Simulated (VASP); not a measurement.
# La (P6_3/mmc) in VASP: further runs

Runs on La. Level: PBE. Tasks: single point.

Everything below comes from runs of VASP 6.6.1. Logs are shortened: lines on timing, memory, paths and dates and some standing lists are left out, and cuts for length are marked.

## 1. The cell of the first run

Symmetry: P6_3/mmc, No. 194, hexagonal system. The conventional cell has a = 3.587 Å, b = 3.587 Å, c = 5.942 Å, α = 90.00°, β = 90.00°, γ = 120.00°. La (site symmetry -6m2) has 12 La at 3.59 to 3.62 Å within 4.7 Å.

## 2. Single point, PBE (33.11 Å³/atom)

Contents of INCAR:

```
SYSTEM = La
PREC = Accurate ; ENCUT = 520
EDIFF = 1E-6 ; ISMEAR = 0
SIGMA = 0.1 ; LREAL = .False.
LASPH = .True. ; NELM = 80
ALGO = Fast ; ISIF = 2
LWAVE = .False. ; LCHARG = .False.
GGA = PE ; NBANDS = 18
```

Contents of KPOINTS:

```
regular mesh
0
Gamma
  15 15 8
  0 0 0
```

Contents of POSCAR:

```
La
1.0
    3.5873374988      0.0000000000      0.0000000000
   -1.7936687494      3.1067254059      0.0000000000
    0.0000000000      0.0000000000      5.9422458254
La
2
Direct
    0.3333333333      0.6666666667      0.2500000000
    0.6666666667      0.3333333333      0.7500000000
```

Potentials or basis: VASP PAW PBE potentials, release 64 (La).

Command:

```sh
$ cat potpaw_PBE.64/La/POTCAR > POTCAR
$ mpirun -np 1 vasp_std > vasp.out
```

OUTCAR:

```text
SYSTEM = La
   PREC = Accurate
   ENCUT = 520
   EDIFF = 1E-6
   ISMEAR = 0
   LREAL = .False.
   LASPH = .True.
   NELM = 80
   ISIF = 2
   GGA = PE

 ion  position               nearest neighbor table
   1  0.333  0.667  0.250-   2 3.62   2 3.62   2 3.62   2 3.62   2 3.62   2 3.62
   2  0.667  0.333  0.750-   1 3.62   1 3.62   1 3.62   1 3.62   1 3.62   1 3.62

  LATTYP: Found a hexagonal cell.
 ALAT       =     3.5873374988
 C/A-ratio  =     1.6564501744

  Lattice vectors:

 A1 = (   3.5873374988,   0.0000000000,   0.0000000000)
 A2 = (  -1.7936687494,   3.1067254059,   0.0000000000)
 A3 = (   0.0000000000,   0.0000000000,   5.9422458254)

Analysis of symmetry for initial positions (statically):
=====================================================================
 Subroutine PRICEL returns:
 Original cell was already a primitive cell.

 Routine SETGRP: Setting up the symmetry group for a
 hexagonal supercell.

 Subroutine GETGRP returns: Found 24 space group operations
 (whereof 12 operations were pure point group operations)
 out of a pool of 24 trial point group operations.

The static configuration has the point symmetry D_3d.
 The point group associated with its full space group is D_6h.

Analysis of symmetry for dynamics (positions and initial velocities):
=====================================================================
 Subroutine PRICEL returns:
 Original cell was already a primitive cell.

 Routine SETGRP: Setting up the symmetry group for a
 hexagonal supercell.

 Subroutine GETGRP returns: Found 24 space group operations
 (whereof 12 operations were pure point group operations)
 out of a pool of 24 trial point group operations.

The dynamic configuration has the point symmetry D_3d.
 The point group associated with its full space group is D_6h.

 Subroutine INISYM returns: Found 24 space group operations
 (whereof 12 operations are pure point group operations),
 and found     1 'primitive' translations

----------------------------------------------------------------------------------------

                                     Primitive cell

  volume of cell :      66.2256

  direct lattice vectors                    reciprocal lattice vectors
     3.587337499  0.000000000  0.000000000     0.278758271  0.160941163  0.000000000
    -1.793668749  3.106725406  0.000000000     0.000000000  0.321882326  0.000000000
     0.000000000  0.000000000  5.942245825     0.000000000  0.000000000  0.168286542

  length of vectors
     3.587337499  3.587337499  5.942245825     0.321882326  0.321882326  0.168286542

  position of ions in fractional coordinates (direct lattice)
     0.333333333  0.666666667  0.250000000
     0.666666667  0.333333333  0.750000000

  ion indices of the primitive-cell ions
   primitive index   ion index
                 1           1
                 2           2

----------------------------------------------------------------------------------------

 KPOINTS: regular mesh

Automatic generation of k-mesh.
 Grid dimensions read from file:
 generate k-points for:   15   15    8

 Generating k-lattice:

  Cartesian coordinates                     Fractional coordinates (reciprocal lattice)
     0.018583885  0.010729411  0.000000000     0.066666667  0.000000000  0.000000000
     0.000000000  0.021458822  0.000000000     0.000000000  0.066666667  0.000000000
     0.000000000  0.000000000  0.021035818     0.000000000  0.000000000  0.125000000

  Length of vectors
     0.021458822  0.021458822  0.021035818

  Shift w.r.t. Gamma in fractional coordinates (k-lattice)
     0.000000000  0.000000000  0.000000000

 Subroutine IBZKPT returns following result:
 ===========================================

 Found    135 irreducible k-points:

 Following reciprocal coordinates:
            Coordinates               Weight
  0.000000  0.000000  0.000000      1.000000
  0.066667  0.000000  0.000000      6.000000
  0.133333 -0.000000  0.000000      6.000000
  0.200000  0.000000  0.000000      6.000000
  0.266667 -0.000000  0.000000      6.000000
  0.333333  0.000000  0.000000      6.000000
[... 16 lines left out ...]
  0.333333  0.200000  0.000000     12.000000
  0.400000  0.200000  0.000000      6.000000
 [... further k-points ...]
   k-points           NKPTS =    135   k-points in BZ     NKDIM =    135   number of bands    NBANDS=     18
   number of dos      NEDOS =    301   number of ions     NIONS =      2
   total plane-waves  NPLWV =  37632
   dimension x,y,z NGX =    28 NGY =   28 NGZ =   48
   dimension x,y,z NGXF=    56 NGYF=   56 NGZF=   96
   ions per type =               2
   NGX,Y,Z   is equivalent  to a cutoff of  12.98, 12.98, 13.43 a.u.
   NGXF,Y,Z  is equivalent  to a cutoff of  25.95, 25.95, 26.86 a.u.
 SYSTEM =  La
   PREC   = accura    normal or accurate (medium, high low for compatibility)
   ISTART =      0    job   : 0-new  1-cont  2-samecut
   ICHARG =      2    charge: 1-file 2-atom 10-const
   ISPIN  =      1    spin polarized calculation?
   LNONCOLLINEAR =      F non collinear calculations
   LSORBIT =      F    spin-orbit coupling
   LASPH  =      T    aspherical Exc in radial PAW
   ENCUT  =  520.0 eV  38.22 Ry    6.18 a.u.   6.67  6.67 11.05*2*pi/ulx,y,z
   NELM   =     80;   NELMIN=  2; NELMDL= -5     # of ELM steps
   EDIFF  = 0.1E-05   stopping-criterion for ELM
   LREAL  =      F    real-space projection
   EDIFFG = 0.1E-04   stopping-criterion for IOM
   NSW    =      0    number of steps for IOM
   IBRION =     -1    ionic relax: 0-MD 1-quasi-New 2-CG
   NFREE  =      0    steps in history (QN), initial steepest desc. (CG)
   ISIF   =      2    stress and relaxation
   ISYM   =      2    0-nonsym 1-usesym 2-fastsym
   POTIM  = 0.5000    time-step for ionic-motion
   TEBEG  =    0.0;   TEEND  =   0.0 temperature during run
   PSTRESS=    0.0 pullay stress
   NELECT =      22.0000    total number of electrons
   NUPDOWN=      -1.0000    fix difference up-down
   EMIN   =  10.00;   EMAX   =-10.00  energy-range for DOS
   EFERMI =   0.00;   METHOD = LEGACY
   ISMEAR =     0;   SIGMA  =   0.10  broadening in eV -4-tet -1-fermi 0-gaus
   EFERMI_NEDOS =   21; number of points for ismear=-14 and -15
   IALGO  =     68    algorithm
   IMIX   =      4    mixing-type and parameters
     AMIX     =   0.40;   BMIX     =  1.00
     AMIX_MAG =   1.60;   BMIX_MAG =  1.00
  volume/ion in A,a.u.               =      33.11       223.46
  Fermi-wavevector in a.u.,A,eV,Ry     =   1.133811  2.142591 17.490647  1.285526
  Thomas-Fermi vector in A             =   2.270514
   LORBIT       =      0    0 simple, 1 ext, 2 COOP (PROOUT), +10 PAW based schemes
   GGA     = PE    functional components
   LHFCALC =     F    Hartree Fock is set to
   AEXX    =    0.0000 exact exchange contribution
   IVDW    =     0    specifies the selected vdW correction
   LEPSILON=     F    determine dielectric tensor
   LRPA    =     F    only Hartree local field effects (RPA)
 non-spin polarized calculation
 RMM-DIIS sequential band-by-band and
 Gauss-broadening in eV      SIGMA  =   0.10
  energy-cutoff  :      520.00
  volume of cell :       66.23
 maximum number of plane-waves:      1816
 NGX is ok and might be reduce to    28

 number of electron      21.9999998 magnetization

 Free energy of the ion-electron system (eV)
  ---------------------------------------------------
  ext. energy  EPLUGINS =         0.00000000
  ---------------------------------------------------
  free energy    TOTEN  =        -9.61811222 eV

  energy without entropy =       -9.60116450  energy(sigma->0) =       -9.60963836

 E-fermi :   8.9932     XC(G=0): -10.0371

 val. band max:        8.9897028466   @ k =   0.3333   0.0667   0.3750
 cond. band min:       9.0054893331   @ k =   0.2667   0.2667   0.3750
 fundamental gap:      0.0157864865
 Fermi energy:         8.9932142947

 k-point     1 :       0.0000    0.0000    0.0000
  band No.  band energies     occupation
      1     -23.7238      2.00000
      2     -23.4335      2.00000
      3      -8.3297      2.00000
      4      -6.6680      2.00000
      5      -6.6680      2.00000
      6      -6.4693      2.00000
[... 10 lines left out ...]
     17      11.0337      0.00000
     18      11.0468      0.00000

 k-point     2 :       0.0667    0.0000    0.0000
  band No.  band energies     occupation
      1     -23.7122      2.00000
      2     -23.4272      2.00000
      3      -8.3045      2.00000
      4      -6.7430      2.00000
      5      -6.6904      2.00000
      6      -6.5198      2.00000
[... 10 lines left out ...]
     17      10.9257      0.00000
     18      11.0086      0.00000

 k-point     3 :       0.1333   -0.0000    0.0000
  band No.  band energies     occupation
      1     -23.6790      2.00000
      2     -23.4094      2.00000
      3      -8.2305      2.00000
      4      -6.9510      2.00000
      5      -6.7513      2.00000
      6      -6.7270      2.00000
[... 10 lines left out ...]
     17      10.9142      0.00000
     18      11.1927      0.00000

 k-point     4 :       0.2000    0.0000    0.0000
  band No.  band energies     occupation
      1     -23.6285      2.00000
      2     -23.3842      2.00000
      3      -8.1135      2.00000
      4      -7.2469      2.00000
      5      -7.0137      2.00000
      6      -6.8360      2.00000
[... 375 lines left out ...]
      4      -7.7568      2.00000
      5      -7.5910      2.00000
      6      -7.2476      2.00000
[... 10 lines left out ...]
     17      11.1856      0.00000
     18      11.2426      0.00000

 k-point    23 :       0.3333    0.2000    0.0000
  band No.  band energies     occupation
      1     -23.3951      2.00000
      2     -23.3154      2.00000
      3      -8.0267      2.00000
      4      -7.7821      2.00000
      5      -7.4437      2.00000
      6      -7.3828      2.00000
[... 10 lines left out ...]
     17      11.0912      0.00000
     18      11.2129      0.00000

 k-point    24 :       0.4000    0.2000    0.0000
  band No.  band energies     occupation
      1     -23.3772      2.00000
      2     -23.3177      2.00000
      3      -8.0698      2.00000
      4      -7.7826      2.00000
      5      -7.4398      2.00000
      6      -7.3714      2.00000
[... 10 lines left out ...]
     17      11.0501      0.00000
     18      11.1808      0.00000

 [... further k-points ...]
[... 5 lines left out ...]
  --------------------------------------------------------------------------------------
  -------------------------------------------------------------------------------------
  Total        1.5735755      1.5735755      1.5732810      0.0000000      0.0000000      0.0000000
  in kB       38.0690850     38.0690850     38.0619614      0.0000000      0.0000000      0.0000000
  external PRESSURE =      38.0667104 kB  Pullay stress =       0.0000000 kB

 VOLUME and BASIS-vectors are now :
 -----------------------------------------------------------------------------
  energy-cutoff  :      520.00
  volume of cell :       66.23
      direct lattice vectors                 reciprocal lattice vectors
     3.587337499  0.000000000  0.000000000     0.278758271  0.160941163  0.000000000
    -1.793668749  3.106725406  0.000000000     0.000000000  0.321882326  0.000000000
     0.000000000  0.000000000  5.942245825     0.000000000  0.000000000  0.168286542

 POSITION                                       TOTAL-FORCE (eV/Angst)
 -----------------------------------------------------------------------------------
     -0.00000      2.07115      1.48556        -0.000000      0.000000      0.000000
      1.79367      1.03558      4.45668         0.000000     -0.000000      0.000000
 -----------------------------------------------------------------------------------
    total drift:                               -0.000000      0.000000     -0.000000

  FREE ENERGIE OF THE ION-ELECTRON SYSTEM (eV)
  ---------------------------------------------------
  free  energy   TOTEN  =        -9.6181122239 eV

  energy  without entropy=       -9.6011644981  energy(sigma->0) =       -9.60963836
```

Run time: 7.8 min. Hardware: 1 thread of Intel Xeon Platinum 8259CL at 2.50GHz (Skylake/Cascade Lake), shared host; peak memory 0.32 GiB.

Results:

| Property | Result |
| --- | --- |
| Free energy | -9.6181 eV |
| Pressure | 3.8 GPa |
| Band gap on the k mesh | zero (bands 11 and 12 overlap by 1.63 eV) |

Caveat: the cell stands under pressure; spin-orbit coupling is left out, which moves the levels of the heavy elements.

## 3. Single point, PBE (34.24 Å³/atom)

This run uses another cell than the first one, of 34.24 Å³/atom.

Contents of INCAR:

```
PREC = Accurate
ENCUT = 520
EDIFF = 1E-7
ISMEAR = 0
SIGMA = 0.1
LREAL = F
LASPH = T
NELM = 60
ALGO = Fast
ISIF = 2
LWAVE = F
LCHARG = T
GGA = PE
LELF = T
LVHAR = T
NBANDS = 18
```

Contents of KPOINTS:

```
regular mesh
0
Gamma
  15 15 8
```

Contents of POSCAR:

```
La
1.0
    3.6386408643      0.0000000000      0.0000000000
   -1.8193204322      3.1511554237      0.0000000000
    0.0000000000      0.0000000000      5.9727649458
La
2
Direct
    0.3333333333      0.6666666667      0.2500000000
    0.6666666667      0.3333333333      0.7500000000
```

Potentials or basis: VASP PAW PBE potentials, release 64 (La).

Command:

```sh
$ cat potpaw_PBE.64/La/POTCAR > POTCAR
$ mpirun -np 1 vasp_std > vasp.out
```

Run time: 13 min. Hardware: 1 thread of Intel Xeon Platinum 8259CL at 2.50GHz (Skylake/Cascade Lake), shared host; peak memory 0.32 GiB.

Results (log left out):

```yaml
Free_energy: -9.6643 eV
Pressure: 2.7 GPa
Band_gap_on_the_k_mesh: zero (bands 11 and 12 overlap by 1.59 eV)
```

Stress tensor (GPa, compression positive):
```
2.70 0.00 0.00
0.00 2.70 0.00
0.00 0.00 2.80
```

Levels at points of the mesh, in eV from the Fermi level:
```csv
k point,band 7,band 8,band 9,band 10,band 11,band 12,band 13,band 14,band 15,band 16
"(0.00, 0.00, 0.00)",-15.57,-15.56,-3.07,-1.80,1.09,1.42,1.42,1.66,1.75,1.83
"(0.00, 0.00, 0.50)",-15.67,-15.67,-1.74,-1.74,0.67,0.67,1.49,1.49,1.56,1.65
```

Caveat: spin-orbit coupling is left out, which moves the levels of the heavy elements.

## 4. Single point, PBE (35.37 Å³/atom)

This run uses another cell than the first one, of 35.37 Å³/atom.

Contents of INCAR:

```
SYSTEM = La
PREC = Accurate
ENCUT = 520
EDIFF = 1E-6
ISMEAR = 0
SIGMA = 0.1
LREAL = .FALSE.
LASPH = .TRUE.
NELM = 60
ALGO = Fast
ISIF = 2
LWAVE = .FALSE.
LCHARG = .FALSE.
GGA = PE
NBANDS = 18
```

Contents of KPOINTS:

```
regular mesh
0
G
  15 15 8
  0 0 0
```

Contents of POSCAR:

```
La
1.0
    3.6809798559      0.0000000000      0.0000000000
   -1.8404899280      3.1878220660      0.0000000000
    0.0000000000      0.0000000000      6.0285572379
La
2
Direct
    0.3333333333      0.6666666667      0.2500000000
    0.6666666667      0.3333333333      0.7500000000
```

Command:

```sh
$ cat potpaw_PBE.64/La/POTCAR > POTCAR
$ mpirun -np 1 vasp_std > vasp.out
```

Wall time 8.2 min (1 thread of Intel Xeon Platinum 8259CL at 2.50GHz (Skylake/Cascade Lake), shared host); peak memory 0.32 GiB.

Results (log left out):

```yaml
Free_energy: -9.6960 eV
Pressure: 1.7 GPa
Band_gap_on_the_k_mesh: zero (bands 11 and 12 overlap by 1.54 eV)
```

Levels at points of the mesh, in eV from the Fermi level:
```tsv
k point	band 7	band 8	band 9	band 10	band 11	band 12	band 13	band 14	band 15	band 16
(0.00, 0.00, 0.00)	-15.68	-15.67	-3.11	-1.77	1.10	1.40	1.41	1.63	1.70	1.88
(0.00, 0.00, 0.50)	-15.78	-15.78	-1.79	-1.79	0.64	0.64	1.46	1.46	1.57	1.61
```

Caveat: spin-orbit coupling is left out, which moves the levels of the heavy elements.

## 5. Single point, PBE (36.50 Å³/atom)

This run uses another cell than the first one, of 36.50 Å³/atom.

Contents of INCAR:

```
ALGO = Fast ; EDIFF = 1E-7
ENCUT = 520 ; GGA = PE
ISIF = 2 ; ISMEAR = 0
LASPH = True ; LCHARG = False
LREAL = False ; LWAVE = False
NBANDS = 18 ; NELM = 60
PREC = Accurate ; SIGMA = 0.1
```

Contents of KPOINTS:

```
k-points
0
Gamma
  15 15 8
```

Contents of POSCAR:

```
La
1.0
    3.7331953425      0.0000000000      0.0000000000
   -1.8665976713      3.2330420039      0.0000000000
    0.0000000000      0.0000000000      6.0481523210
La
2
Direct
    0.3333333333      0.6666666667      0.2500000000
    0.6666666667      0.3333333333      0.7500000000
```

Command:

```sh
$ cat potpaw_PBE.64/La/POTCAR > POTCAR
$ mpirun -np 1 vasp_std > vasp.out
```

Run time: 19 min. Hardware: 1 thread of Intel Xeon Platinum 8259CL at 2.50GHz (Skylake/Cascade Lake), shared host; peak memory 0.33 GiB.

Results (log left out):

- Free energy: -9.7146 eV
- Pressure: 0.9 GPa
- Band gap on the k mesh: zero (bands 11 and 12 overlap by 1.50 eV)

Stress tensor (GPa, compression positive):
```
0.84 0.00 0.00
0.00 0.84 0.00
0.00 0.00 0.97
```

Levels at points of the mesh, in eV from the Fermi level:
```csv
k point,band 9,band 10,band 11,band 12,band 13,band 14
"(0.00, 0.00, 0.00)",-3.14,-1.75,1.12,1.35,1.35,1.60
"(0.00, 0.00, 0.50)",-1.82,-1.82,0.63,0.63,1.41,1.41
```

Caveat: spin-orbit coupling is left out, which moves the levels of the heavy elements.

## 6. Overview

```tsv
cell	further INCAR settings	gap on the mesh (eV)	pressure (GPa)
a = 3.587, b = 3.587, c = 5.942 Å, angles 90.0, 90.0, 120.0°, 2 atoms	ALGO = Fast; EDIFF = 1e-06; NBANDS = 18	none	3.8
a = 3.639, b = 3.639, c = 5.973 Å, angles 90.0, 90.0, 120.0°, 2 atoms	ALGO = Fast; EDIFF = 1e-07; NBANDS = 18	none	2.7
a = 3.681, b = 3.681, c = 6.029 Å, angles 90.0, 90.0, 120.0°, 2 atoms	ALGO = Fast; EDIFF = 1e-06; NBANDS = 18	none	1.7
a = 3.733, b = 3.733, c = 6.048 Å, angles 90.0, 90.0, 120.0°, 2 atoms	ALGO = Fast; EDIFF = 1e-07; NBANDS = 18	none	0.9
```

Alike in all rows: task single point; level PBE; potentials or basis VASP PAW PBE potentials, release 64 (La); no spin polarisation; k mesh 15 × 15 × 8; cutoff (eV) 520; smearing gaussian 0.1 eV.

Caveats: spin-orbit coupling is left out, which moves the levels of the heavy elements; the cell stands under pressure (at least some runs).

Total energies depend on the potentials used, so only differences within one code and one set of settings carry meaning.

The gap in the log of VASP goes by the Fermi energy; the results here count the filled bands.